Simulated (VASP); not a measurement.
# PW7S16 (a cell with a defect) in VASP: electric field gradients with PBE

Aim: the electric field gradients of PW7S16 (a cell with a defect) with PBE.

Program: VASP 6.6.1. These are calculated values, not measurements. Logs are shortened: lines on timing, memory, paths and dates and some standing lists are left out, and cuts for length are marked.

## Step 1: The cell of the first run

The cell holds a defect, 24 atoms: a = 6.360 Å, b = 6.360 Å, c = 12.500 Å, α = 90.00°, β = 90.00°, γ = 120.00°.

## Step 2: Electric field gradients, PBE

INCAR reads:

```
PREC     = Accurate       # precision mode
ENCUT    = 520            # plane-wave cutoff, eV
EDIFF    = 1E-8           # SCF threshold, eV
ISMEAR   = -1             # smearing method
SIGMA    = 0.01           # smearing width, eV
LREAL    = Auto         
LASPH    = T              # aspherical terms in the spheres
NELM     = 60             # most SCF steps
ALGO     = Normal         # electronic algorithm
ISIF     = 2              # what is computed and relaxed
LWAVE    = F              # write WAVECAR
LCHARG   = F              # write CHGCAR
GGA      = PE             # functional
LEFG     = T            
NELECT   = 198.0        
NBANDS   = 118            # bands
LUSENCCL = F
```

KPOINTS reads:

```
Automatic mesh
0
Gamma
  4 4 2
```

POSCAR reads:

```
PW7S16
1.0
    6.3600000000      0.0000000000      0.0000000000
   -3.1800000000      5.5079215680      0.0000000000
    0.0000000000      0.0000000000     12.5000000000
P W S
1 7 16
Direct
    0.1666666666      0.3333333334      0.2500000000
    0.1666666666      0.8333333334      0.2500000000
    0.6666666666      0.3333333334      0.2500000000
    0.6666666666      0.8333333334      0.2500000000
    0.3333333334      0.1666666666      0.7500000000
    0.3333333334      0.6666666666      0.7500000000
    0.8333333334      0.1666666666      0.7500000000
    0.8333333334      0.6666666666      0.7500000000
    0.1666666666      0.3333333334      0.6250000000
    0.1666666666      0.8333333334      0.6250000000
    0.6666666666      0.3333333334      0.6250000000
    0.6666666666      0.8333333334      0.6250000000
    0.3333333334      0.1666666666      0.1250000000
    0.3333333334      0.6666666666      0.1250000000
    0.8333333334      0.1666666666      0.1250000000
    0.8333333334      0.6666666666      0.1250000000
    0.1666666666      0.3333333334      0.8750000000
    0.1666666666      0.8333333334      0.8750000000
    0.6666666666      0.3333333334      0.8750000000
    0.6666666666      0.8333333334      0.8750000000
    0.3333333334      0.1666666666      0.3750000000
    0.3333333334      0.6666666666      0.3750000000
    0.8333333334      0.1666666666      0.3750000000
    0.8333333334      0.6666666666      0.3750000000
```

Potentials or basis: VASP PAW PBE potentials, release 64 (P, W_sv, S).

Started as:

```console
> cat potpaw_PBE.64/P/POTCAR potpaw_PBE.64/W_sv/POTCAR potpaw_PBE.64/S/POTCAR > POTCAR
> mpirun -np 1 vasp_std > vasp.out
```

OUTCAR:

```text
PREC = Accurate
   ENCUT = 520
   EDIFF = 1E-8
   ISMEAR = -1
   LREAL = Auto
   LASPH = T
   NELM = 60
   ISIF = 2
   GGA = PE
   NELECT = 198.0

 ion  position               nearest neighbor table
   1  0.167  0.333  0.250-  14 2.41  22 2.41  15 2.41  23 2.41  13 2.41  21 2.41   2 3.18   4 3.18
                             2 3.18   4 3.18   3 3.18   3 3.18
   2  0.167  0.833  0.250-  13 2.41  21 2.41  16 2.41  24 2.41  22 2.41  14 2.41   1 3.18   3 3.18
                             1 3.18   3 3.18   4 3.18   4 3.18
   3  0.667  0.333  0.250-  16 2.41  24 2.41  21 2.41  13 2.41  23 2.41  15 2.41   2 3.18   4 3.18
                             4 3.18   2 3.18   1 3.18   1 3.18
   4  0.667  0.833  0.250-  15 2.41  23 2.41  22 2.41  14 2.41  16 2.41  24 2.41   1 3.18   3 3.18
                             3 3.18   1 3.18   2 3.18   2 3.18
   5  0.333  0.167  0.750-  10 2.41  18 2.41  11 2.41  19 2.41   9 2.41  17 2.41   6 3.18   8 3.18
                             6 3.18   8 3.18   7 3.18   7 3.18
   6  0.333  0.667  0.750-   9 2.41  17 2.41  12 2.41  20 2.41  18 2.41  10 2.41   5 3.18   7 3.18
                             5 3.18   7 3.18   8 3.18   8 3.18
   7  0.833  0.167  0.750-  12 2.41  20 2.41  17 2.41   9 2.41  19 2.41  11 2.41   6 3.18   8 3.18
                             8 3.18   6 3.18   5 3.18   5 3.18
   8  0.833  0.667  0.750-  11 2.41  19 2.41  18 2.41  10 2.41  12 2.41  20 2.41   5 3.18   7 3.18
                             7 3.18   5 3.18   6 3.18   6 3.18
   9  0.167  0.333  0.625-   6 2.41   7 2.41   5 2.41
  10  0.167  0.833  0.625-   5 2.41   8 2.41   6 2.41
  11  0.667  0.333  0.625-   8 2.41   5 2.41   7 2.41
  12  0.667  0.833  0.625-   7 2.41   6 2.41   8 2.41
  13  0.333  0.167  0.125-   2 2.41   3 2.41   1 2.41
  14  0.333  0.667  0.125-   1 2.41   4 2.41   2 2.41
[... 8 lines left out ...]
  23  0.833  0.167  0.375-   4 2.41   1 2.41   3 2.41
  24  0.833  0.667  0.375-   3 2.41   2 2.41   4 2.41

  LATTYP: Found a hexagonal cell.
 ALAT       =     6.3600000000
 C/A-ratio  =     1.9654088050

  Lattice vectors:

 A1 = (   6.3600000000,   0.0000000000,   0.0000000000)
 A2 = (  -3.1800000000,   5.5079215680,   0.0000000000)
 A3 = (   0.0000000000,   0.0000000000,  12.5000000000)

Analysis of symmetry for initial positions (statically):
=====================================================================
 Subroutine PRICEL returns:
 Original cell was already a primitive cell.

 Routine SETGRP: Setting up the symmetry group for a
 hexagonal supercell.

 Subroutine GETGRP returns: Found 12 space group operations
 (whereof  2 operations were pure point group operations)
 out of a pool of 24 trial point group operations.

The static configuration has the point symmetry C_1h.
 The point group associated with its full space group is D_3h.

Analysis of symmetry for dynamics (positions and initial velocities):
=====================================================================
 Subroutine PRICEL returns:
 Original cell was already a primitive cell.

 Routine SETGRP: Setting up the symmetry group for a
 hexagonal supercell.

 Subroutine GETGRP returns: Found 12 space group operations
 (whereof  2 operations were pure point group operations)
 out of a pool of 24 trial point group operations.

The dynamic configuration has the point symmetry C_1h.
 The point group associated with its full space group is D_3h.

 Subroutine INISYM returns: Found 12 space group operations
 (whereof  2 operations are pure point group operations),
 and found     1 'primitive' translations

----------------------------------------------------------------------------------------

                                     Primitive cell

  volume of cell :     437.8798

  direct lattice vectors                    reciprocal lattice vectors
     6.360000000  0.000000000  0.000000000     0.157232704  0.090778344 -0.000000000
    -3.180000000  5.507921568  0.000000000     0.000000000  0.181556688  0.000000000
     0.000000000  0.000000000 12.500000000     0.000000000 -0.000000000  0.080000000

  length of vectors
     6.360000000  6.360000000 12.500000000     0.181556688  0.181556688  0.080000000

  position of ions in fractional coordinates (direct lattice)
     0.166666667  0.333333333  0.250000000
     0.166666667  0.833333333  0.250000000
     0.666666667  0.333333333  0.250000000
     0.666666667  0.833333333  0.250000000
[... 99 lines left out ...]
   LASPH  =      T    aspherical Exc in radial PAW
   ENCUT  =  520.0 eV  38.22 Ry    6.18 a.u.  11.83 11.83 23.24*2*pi/ulx,y,z
   NELM   =     60;   NELMIN=  2; NELMDL= -5     # of ELM steps
   EDIFF  = 0.1E-07   stopping-criterion for ELM
   LREAL  =      T    real-space projection
   EDIFFG = 0.1E-06   stopping-criterion for IOM
   NSW    =      0    number of steps for IOM
   IBRION =     -1    ionic relax: 0-MD 1-quasi-New 2-CG
   NFREE  =      0    steps in history (QN), initial steepest desc. (CG)
   ISIF   =      2    stress and relaxation
   ISYM   =      2    0-nonsym 1-usesym 2-fastsym
   POTIM  = 0.5000    time-step for ionic-motion
   TEBEG  =    0.0;   TEEND  =   0.0 temperature during run
   PSTRESS=    0.0 pullay stress
   NELECT =     198.0000    total number of electrons
   NUPDOWN=      -1.0000    fix difference up-down
   EMIN   =  10.00;   EMAX   =-10.00  energy-range for DOS
   EFERMI =   0.00;   METHOD = LEGACY
   ISMEAR =    -1;   SIGMA  =   0.01  broadening in eV -4-tet -1-fermi 0-gaus
   EFERMI_NEDOS =   21; number of points for ismear=-14 and -15
   IALGO  =     38    algorithm
   IMIX   =      4    mixing-type and parameters
     AMIX     =   0.40;   BMIX     =  1.00
     AMIX_MAG =   1.60;   BMIX_MAG =  1.00
  volume/ion in A,a.u.               =      18.24       123.12
  Fermi-wavevector in a.u.,A,eV,Ry     =   1.256546  2.374527 21.482333  1.578907
  Thomas-Fermi vector in A             =   2.390248
   LORBIT       =      0    0 simple, 1 ext, 2 COOP (PROOUT), +10 PAW based schemes
   GGA     = PE    functional components
   LHFCALC =     F    Hartree Fock is set to
   AEXX    =    0.0000 exact exchange contribution
   IVDW    =     0    specifies the selected vdW correction
   LEPSILON=     F    determine dielectric tensor
   LRPA    =     F    only Hartree local field effects (RPA)
 non-spin polarized calculation
  energy-cutoff  :      520.00
  volume of cell :      437.88
 maximum number of plane-waves:     11806
 NGX is ok and might be reduce to    48

 number of electron     198.0000027 magnetization

 Free energy of the ion-electron system (eV)
  ---------------------------------------------------
  ext. energy  EPLUGINS =         0.00000000
  ---------------------------------------------------
  free energy    TOTEN  =      -182.91205654 eV

  energy without entropy =     -182.90701548  energy(sigma->0) =     -182.90953601

 E-fermi :   6.4008     XC(G=0): -10.6528

 val. band max:        6.3862832479   @ k =   0.2500   0.2500   0.5000
 cond. band min:       6.4155535808   @ k =   0.2500   0.0000   0.5000
 fundamental gap:      0.0292703329
 Fermi energy:         6.4007747422

 k-point     1 :       0.0000    0.0000    0.0000
  band No.  band energies     occupation
      1     -67.8548      2.00000
      2     -67.8421      2.00000
      3     -67.8421      2.00000
      4     -67.6445      2.00000
      5     -67.6292      2.00000
      6     -67.6267      2.00000
[... 901 lines left out ...]
    110       9.1130      0.00000
    111       9.2375      0.00000
 [bands above 111 left out]

------------------------ aborting loop because EDIFF is reached ----------------------------------------

  FORCE on cell =-STRESS in cart. coord.  units (eV):
  Direction    XX          YY          ZZ          XY          YZ          ZX
  --------------------------------------------------------------------------------------
  -------------------------------------------------------------------------------------
  Total       -0.2534445     -0.2534445    -13.7556078      0.0000000     -0.0000000     -0.0000000
  in kB       -0.9273392     -0.9273392    -50.3309921      0.0000000     -0.0000000     -0.0000000
  external PRESSURE =     -17.3952235 kB  Pullay stress =       0.0000000 kB

 VOLUME and BASIS-vectors are now :
 -----------------------------------------------------------------------------
  energy-cutoff  :      520.00
  volume of cell :      437.88
      direct lattice vectors                 reciprocal lattice vectors
     6.360000000  0.000000000  0.000000000     0.157232704  0.090778344 -0.000000000
    -3.180000000  5.507921568  0.000000000     0.000000000  0.181556688  0.000000000
     0.000000000  0.000000000 12.500000000     0.000000000 -0.000000000  0.080000000

 POSITION                                       TOTAL-FORCE (eV/Angst)
 -----------------------------------------------------------------------------------
     -0.00000      1.83597      3.12500        -0.000000      0.000000     -0.000000
     -1.59000      4.58993      3.12500         0.629477      0.363429     -0.000000
      3.18000      1.83597      3.12500         0.000000     -0.726858     -0.000000
      1.59000      4.58993      3.12500        -0.629477      0.363429     -0.000000
      1.59000      0.91799      9.37500        -0.020430      0.011795     -0.000000
      0.00000      3.67195      9.37500        -0.000000     -0.023590     -0.000000
[... 16 lines left out ...]
      4.77000      0.91799      4.68750         0.039429      0.022764     -0.688839
      3.18000      3.67195      4.68750        -0.000000     -0.000000      0.031045
 -----------------------------------------------------------------------------------
    total drift:                               -0.000001      0.000001      0.000000

  FREE ENERGIE OF THE ION-ELECTRON SYSTEM (eV)
  ---------------------------------------------------
  free  energy   TOTEN  =      -182.9120565391 eV

  energy  without entropy=     -182.9070154780  energy(sigma->0) =     -182.90953601

 Electric field gradients (V/A^2)
---------------------------------------------------------------------
 ion       V_xx      V_yy      V_zz      V_xy      V_xz      V_yz
---------------------------------------------------------------------
   1       6.875     6.876   -13.751     0.000     0.000    -0.000
   2     108.110   110.654  -218.765    -2.202    -0.000     0.000
   3     111.926   106.839  -218.765     0.000    -0.000     0.000
   4     108.111   110.654  -218.764     2.203    -0.000     0.000
   5      73.642    73.295  -146.937    -0.301     0.000    -0.000
   6      73.121    73.816  -146.937     0.000     0.000    -0.000
[... 16 lines left out ...]
  23      20.094     6.317   -26.411    11.932   -30.895   -17.837
  24      28.252    28.253   -56.505     0.001    -0.000     0.000
---------------------------------------------------------------------

 Electric field gradients after diagonalization (V/A^2)
 (convention: |V_zz| > |V_xx| > |V_yy|)
----------------------------------------------------------------------
 ion       V_xx      V_yy      V_zz     asymmetry (V_yy - V_xx)/ V_zz
----------------------------------------------------------------------
   1       6.876     6.875   -13.751       0.000
   2     111.926   106.839  -218.765       0.023
   3     111.926   106.839  -218.765       0.023
   4     111.926   106.839  -218.764       0.023
   5      73.816    73.121  -146.937       0.005
   6      73.816    73.121  -146.937       0.005
[... 16 lines left out ...]
  23     -44.271    -0.572    44.844       0.974
  24      28.253    28.252   -56.505       0.000
----------------------------------------------------------------------

           NMR quadrupolar parameters

 Cq : quadrupolar parameter    Cq=e*Q*V_zz/h
 eta: asymmetry parameters     (V_yy - V_xx)/ V_zz
 Q  : nuclear electric quadrupole moment in mb (millibarn)
----------------------------------------------------------------------
 ion       Cq(MHz)       eta       Q (mb)
----------------------------------------------------------------------
   1      -0.033       0.000       1.000
   2      -0.529       0.023       1.000
   3      -0.529       0.023       1.000
   4      -0.529       0.023       1.000
   5      -0.355       0.005       1.000
   6      -0.355       0.005       1.000
[... 16 lines left out ...]
  23       0.108       0.974       1.000
  24      -0.137       0.000       1.000
----------------------------------------------------------------------
```

It took 4.3 min on 1 × NVIDIA H100 80GB with 1 thread of AMD EPYC 7R13 (Zen 3), shared host; peak memory 1.6 GiB.

What came out:

```yaml
Free_energy: -182.9121 eV
Largest_force: 0.727 eV/Å
Largest_electric_field_gradient_by_atom: P -13.8; W -218.8, -146.9, -143.7 (each value once); S -42.8, -40.9, +44.8, -56.5 (each value once) V/Å²
```

Forces on the atoms (eV/Å):
```
P    0.000  0.000  0.000
W    0.629  0.363  0.000
W    0.000 -0.727  0.000
W   -0.629  0.363  0.000
W   -0.020  0.012  0.000
W    0.000 -0.024  0.000
W    0.020  0.012  0.000
W    0.000  0.000  0.000
S    0.000  0.000  0.019
S    0.004  0.003 -0.019
S    0.000 -0.005 -0.019
S   -0.004  0.003 -0.019
S   -0.039  0.023  0.689
S    0.000 -0.046  0.689
S    0.039  0.023  0.689
S    0.000  0.000 -0.031
S    0.000  0.000 -0.019
S    0.004  0.003  0.019
S    0.000 -0.005  0.019
S   -0.004  0.003  0.019
S   -0.039  0.023 -0.689
S    0.000 -0.046 -0.689
S    0.039  0.023 -0.689
S    0.000  0.000  0.031
```

Levels at points of the mesh, in eV from the Fermi level:
| k point | band 97 | band 98 | band 99 | band 100 | band 101 | band 102 |
| --- | --- | --- | --- | --- | --- | --- |
| (0.00, 0.00, 0.00) | -0.61 | -0.35 | -0.35 | 0.06 | 1.31 | 2.66 |
| (0.50, 0.00, 0.00) | -0.58 | -0.57 | 0.03 | 0.24 | 0.98 | 1.96 |
| (0.00, 0.00, 0.50) | -0.55 | -0.35 | -0.35 | 0.29 | 1.29 | 2.66 |
| (0.50, 0.00, 0.50) | -0.57 | -0.57 | 0.03 | 0.28 | 1.04 | 1.98 |

Electric field gradients, principal values (V/Å²):
| atom | least | middle | greatest (by size) |
| --- | --- | --- | --- |
| 1 P | 6.875 | 6.876 | -13.751 |
| 2 W | 106.839 | 111.926 | -218.765 |
| 3 W | 106.839 | 111.926 | -218.765 |
| 4 W | 106.839 | 111.926 | -218.764 |
| 5 W | 73.121 | 73.816 | -146.937 |
| 6 W | 73.121 | 73.816 | -146.937 |
| 7 W | 73.121 | 73.816 | -146.937 |
| 8 W | 71.870 | 71.870 | -143.740 |
| 9 S | 21.421 | 21.423 | -42.844 |
| 10 S | 20.351 | 20.522 | -40.872 |
| 11 S | 20.351 | 20.522 | -40.872 |
| 12 S | 20.352 | 20.521 | -40.872 |
| 13 S | -0.572 | -44.271 | 44.843 |
| 14 S | -0.572 | -44.271 | 44.844 |
| 15 S | -0.572 | -44.271 | 44.844 |
| 16 S | 28.252 | 28.253 | -56.505 |
| 17 S | 21.421 | 21.423 | -42.844 |
| 18 S | 20.351 | 20.522 | -40.872 |
| 19 S | 20.351 | 20.522 | -40.872 |
| 20 S | 20.352 | 20.521 | -40.872 |
| 21 S | -0.572 | -44.271 | 44.843 |
| 22 S | -0.572 | -44.271 | 44.844 |
| 23 S | -0.572 | -44.271 | 44.844 |
| 24 S | 28.252 | 28.253 | -56.505 |

Caveat: the cell carries a net charge on a neutralising background, which shifts energy and pressure; the cell is charged against a uniform background, so pressure and absolute levels hang on convention; without QUAD_EFG the Cq values of the log hold for a quadrupole moment of 1 mb, not for the nuclei; spin-orbit coupling is left out, which moves the levels of the heavy elements.
